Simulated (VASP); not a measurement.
## Zn7O8 (a cell with a defect): single point with PBE

System: Zn7O8 (a cell with a defect).

```xyz
15
Lattice="0.0000 0.0000 -5.2933 3.2795 -5.6802 0.0000 -6.5590 0.0000 0.0000" Properties=species:S:1:pos:R:3 pbc="T T T"
Zn    0.0381   -3.7473   -2.6787
Zn   -4.9209   -0.9747   -2.6789
Zn   -3.3193   -3.7463   -2.6787
Zn   -0.0548   -1.8458    0.0448
Zn    1.6390   -4.7787    0.0452
Zn   -3.2270   -1.8452    0.0449
Zn   -1.6408   -4.7166   -0.0097
O     0.0820   -1.9247   -3.3218
O     1.6391   -4.6194   -3.3217
O    -3.3641   -1.9238   -3.3218
O    -1.6408   -4.7163   -3.2937
O    -1.6407   -0.9297   -0.5537
O    -0.0105   -3.7756   -0.6533
O    -4.9205   -0.9187   -0.6534
O    -3.2708   -3.7751   -0.6532
```

This cell differs from its parent crystal: atoms taken out, then relaxed in part.

* Program: VASP 6.6.1
* Task: single point
* Functional: PBE
* Potentials or basis: VASP PAW PBE potentials, release 64 (Zn, O)
* Cutoff: 520 eV
* k mesh: 3 × 3 × 3
* Occupations: gaussian, width 0.01 eV
* Spin: collinear spin
* Starting moments: [0.0, 0.0, 0.0, 0.0, 0.0, 0.0, 0.0, 0.5, 0.5, 0.5, 0.0, 0.5, 0.0, 0.0, 0.0] μB

| Property | Result |
| --- | --- |
| Largest force | 0.086 eV/Å |
| Net moment | 0.00 μB per cell |
| Valence electrons inside the program's atomic spheres | Zn 10.90, 10.88, 10.87 (each value once); O 5.02, 5.01 (each value once) |

Forces on the atoms (eV/Å):
```
Zn  -0.032 -0.018  0.025
Zn   0.001  0.036  0.025
Zn   0.032 -0.018  0.025
Zn   0.021 -0.012 -0.026
Zn   0.000  0.025 -0.026
Zn  -0.021 -0.012 -0.026
Zn   0.000  0.000  0.007
O   -0.056  0.033  0.025
O    0.000 -0.066  0.025
O    0.056  0.033  0.026
O    0.000  0.000  0.019
O    0.000  0.000 -0.086
O    0.018  0.011 -0.004
O    0.000 -0.021 -0.004
O   -0.019  0.010 -0.004
```

Levels at points of the mesh, in eV from the Fermi level:
Spin up:
| k point | band 63 | band 64 | band 65 | band 66 | band 67 | band 68 | band 69 | band 70 | band 71 | band 72 |
| --- | --- | --- | --- | --- | --- | --- | --- | --- | --- | --- |
| (0.00, 0.00, 0.00) | -1.00 | -0.91 | -0.27 | -0.05 | -0.05 | 0.60 | 4.75 | 5.26 | 5.26 | 5.89 |
Spin down:
| k point | band 63 | band 64 | band 65 | band 66 | band 67 | band 68 | band 69 | band 70 | band 71 | band 72 |
| --- | --- | --- | --- | --- | --- | --- | --- | --- | --- | --- |
| (0.00, 0.00, 0.00) | -1.00 | -0.91 | -0.27 | -0.05 | -0.05 | 0.60 | 4.75 | 5.26 | 5.26 | 5.89 |

Run time: 17 min on 1 thread of Oxide Virtual Turin-like Processor, on a shared host, peak memory 0.52 GiB.

Caveat: the cell carries a net charge on a neutralising background, which shifts energy and pressure; the cell differs from its parent crystal (atoms taken out, then relaxed in part); the cell is charged against a uniform background, so pressure and absolute levels hang on convention.
